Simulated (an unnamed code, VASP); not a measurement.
## One calculation of As, two programs

The input POSCAR:

```
As
1.0
   14.0000000000      0.0000000000      0.0000000000
    0.0000000000     14.4000000000      0.0000000000
    0.0000000000      0.0000000000     14.8000000000
As
1
Direct
    0.5000000000      0.5000000000      0.5000000000
```

File INCAR.step1:

```
SYSTEM = As
PREC = Accurate ; ENCUT = 520
EDIFF = 1E-5 ; ISMEAR = -1
SIGMA = 0.01 ; LREAL = .False.
LASPH = .True. ; NELM = 150
ALGO = Normal ; ISIF = 2
LWAVE = .True. ; LCHARG = .False.
ISPIN = 2 ; MAGMOM = 3
LORBIT = 11 ; NBANDS = 12
GGA = PE ; ISYM = 0
```

INCAR.step2

```
SYSTEM = As
PREC = Accurate ; ENCUT = 520
EDIFF = 1E-6 ; ISMEAR = -1
SIGMA = 0.01 ; LREAL = .False.
LASPH = .True. ; NELM = 150
ALGO = Normal ; ISIF = 2
LWAVE = .False. ; LCHARG = .False.
ISPIN = 2 ; MAGMOM = 3
LORBIT = 11 ; GGA = PE
LHFCALC = .True. ; HFSCREEN = 0.2079
PRECFOCK = Normal ; NBANDS = 12
ISTART = 1 ; ISYM = 0
```

Contents of KPOINTS:

```
Automatic mesh
0
Gamma
  1 1 1
  0 0 0
```

Input for the unnamed code:

```yaml
crystal:
  lattice:
    - [14.0, 0.0, 0.0]
    - [0.0, 14.4, 0.0]
    - [0.0, 0.0, 14.8]
  atoms:
    - { symbol: As, position: [0.5, 0.5, 0.5], spin: 3.0 }
  symmetry: { detect: false, time_reversal: true }
hamiltonian:
  xc: hse06
  pseudopotentials:
    kind: paw
    paw:
      As: "pseudopotentials/As.paw"
basis:
  ecutwfc: 420
  fft_grid_basis: typed
kpoints:
  mp_grid: { grid: [1, 1, 1], shift: [0, 0, 0] }
magnetization:
  spin_polarized: true
scf:
  occupations: { method: fermi_dirac, width: 0.01 }
```

Alike in both runs: task single point; functional HSE06; k mesh 1 × 1 × 1; occupations fermi-dirac, width 0.01 eV; collinear spin.

|  | VASP | unnamed code |
| --- | --- | --- |
| version | VASP 6.6.1 | unnamed code |
| potentials or method | VASP PAW PBE potentials, release 64 (As) | plane waves (420 eV) with PAW, scalar-relativistic |
| plane-wave cutoff (eV) | 520 | 420 |
| valence electrons in the cell | 5 | 15 |

The unnamed code gave:

```
gap on the k mesh at the Fermi level (eV)                     : 3.77
net moment per atom (μB)                                      : 3.00
size of the moment on the site where the two differ most (μB) : 3.00
```

Task: Estimate VASP's values.

Result: gap on the k mesh at the Fermi level (eV): 3.77; net moment per atom (μB): 3.00; size of the moment on the site where the two differ most (μB): 1.28.

Site moments also hang on the region over which each program counts them. VASP's potentials hold 5 valence electrons a cell and the unnamed code's 15, so a difference there can come from the potentials and not from the codes. The unnamed code's warnings: stability check not made.

Time and hardware:

|  | unnamed code | VASP |
| --- | --- | --- |
| wall time | 13 s | not given |
| run on | 4 threads | 1 core |
| processor | Intel Xeon Platinum 8488C (Sapphire Rapids) | AMD EPYC 7571 |
| launch command | `dft run input.yaml --threads 4 --pin off --max-ram 10240MiB --backend cpu --events-out ev --progress --plain --runs-dir out` | `mpirun -np 1 vasp_gam > vasp.out` |

Each time is that of a single run on a shared host, so it is rough. A run may also have computed things that aren't shown. The unnamed code was a development build. These times show the scale of the cost.
